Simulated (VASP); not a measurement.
Wanted: the native input for a VASP 6.6.1 run.

| Property | Result |
| --- | --- |
| Task | single point |
| Functional | LDA |
| Potentials or basis | VASP PAW PBE potentials, release 64 (Pm, S) |
| Cutoff | 600 eV |
| k mesh | 6 × 6 × 6 |
| Occupations | gaussian, width 0.05 eV |
| Spin | collinear spin |
| Starting moments | [4.23, -0.11] μB |
| Fixed moment | 3.6 μB |
| Hubbard terms | Pm f U = 6.0 eV |
| Dipole correction | no |
| Further INCAR settings | ALGO = Normal; EDIFF = 1e-06; NBANDS = 22 |

The structure of PmS lies in POSCAR:

```
PmS
1.0
    0.0000000000      2.8386760400      2.8386760400
    2.8386760400      0.0000000000      2.8386760400
    2.8386760400      2.8386760400      0.0000000000
Pm S
1 1
Direct
    0.5000000000      0.5000000000      0.5000000000
    0.0000000000      0.0000000000      0.0000000000
```

These files were run (other wordings do the same):

INCAR

```
  PREC = Accurate
  ENCUT = 600
  EDIFF = 1E-6
  ISMEAR = 0
  SIGMA = 0.05
  LREAL = False
  LASPH = True
  NELM = 200
  ALGO = Normal
  ISIF = 2
  LWAVE = False
  LCHARG = True
  ISPIN = 2
  MAGMOM = 4.23 -0.11
  LORBIT = 11
  NUPDOWN = 3.6
  LMAXMIX = 6
  LDAU = True
  LDAUTYPE = 2
  LDAUL = 3 -1
  LDAUU = 6 0
  LDAUJ = 0 0
  LDAUPRINT = 1
  GGA = CA
  LELF = True
  LVHAR = True
  NBANDS = 22
  GGA_COMPAT = False
```

KPOINTS

```
Automatic mesh
0
Gamma
  6 6 6
```

Potentials or basis: VASP PAW PBE potentials, release 64 (Pm, S).

The run is started by

```console
$ cat potpaw_PBE.64/Pm/POTCAR potpaw_PBE.64/S/POTCAR > POTCAR
$ mpirun -np 1 vasp_std > vasp.out
```

Results of the run:

The pressure is -2.9 GPa. The net moment is 3.60 μB per cell. The site moments are Pm +3.95; S -0.08 μB and the valence electrons inside the program's atomic spheres are Pm 12.31; S 3.73.

Caveat: the magnetic or orbital state may not be the lowest; the PAW data sets were made with another functional, which shifts forces and pressure a little; the total moment is fixed, so each spin has its own Fermi level and the state may be an excited one.

Wall time 41 s on 1 thread of Intel(R) Xeon(R) Processor (Emerald Rapids), with other jobs on the host, peak memory 0.19 GiB.
